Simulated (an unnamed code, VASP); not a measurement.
## Two plane-wave programs on HRh16

```
CELL_PARAMETERS angstrom
5.49159 0.00000 0.00000
-2.74579 4.75586 0.00000
0.00000 0.00000 8.78127
ATOMIC_POSITIONS crystal
Rh 0.34250 0.15750 0.37500
Rh 0.33279 0.16721 0.87500
Rh 0.34250 0.68499 0.37500
Rh 0.33279 0.66559 0.87500
Rh 0.81501 0.15750 0.37500
Rh 0.83441 0.16721 0.87500
Rh 0.83333 0.66667 0.37500
Rh 0.83333 0.66667 0.87500
Rh 0.16667 0.33333 0.12287
Rh 0.16667 0.33333 0.62713
Rh 0.16551 0.83275 0.12279
Rh 0.16551 0.83275 0.62721
Rh 0.66725 0.33449 0.12279
Rh 0.66725 0.33449 0.62721
Rh 0.66725 0.83275 0.12279
Rh 0.66725 0.83275 0.62721
H 0.16667 0.33333 0.37500
```

Alike in both runs: task relaxation of cell and atoms; functional PBE; k mesh 6 × 6 × 4; occupations gaussian, width 0.1 eV; no spin polarisation.

|  | VASP | unnamed code |
| --- | --- | --- |
| version | VASP 6.6.1 | unnamed code |
| potentials or method | VASP PAW PBE potentials, release 64 (Rh_pv, H) | scalar-relativistic, plane waves, PAW |
| plane-wave cutoff (eV) | 600 | 420 |
| valence electrons in the cell | 241 | 273 |

```csv
,VASP,unnamed code,unnamed code less VASP
"gap on the k mesh at the Fermi level, each at its own relaxed structure (eV)",none,none,-
relaxed volume (Å³/atom),13.51,13.52,+0.007
relaxed length of the cell vector where the two differ most in proportion (Å),5.496,5.497,+0.0011
```

A gap of «none» marks a metal or a gap that the smearing closes. VASP's potentials hold 241 valence electrons a cell and the unnamed code's 273, so a difference there can come from the potentials and not from the codes.

Cost of the runs:

|  | VASP | unnamed code |
| --- | --- | --- |
| wall time | not given | 180 s |
| run on | 1 MPI rank | 2 threads |
| processor | AMD EPYC 7R13 (Zen 3) | Arm Neoverse V1 |
| GPUs | 1 NVIDIA H100 GPU | none |
| launch command | `mpirun -np 1 vasp_std > vasp.out` | `dft run input.yaml --threads 2 --pin off --max-ram 5120MiB --backend cpu --events-out ev --progress --plain --runs-dir out` |

Each time is that of a single run on a shared host, so it is rough. The unnamed code's time covers its whole relaxation, of 4 steps. The unnamed code was a development build.
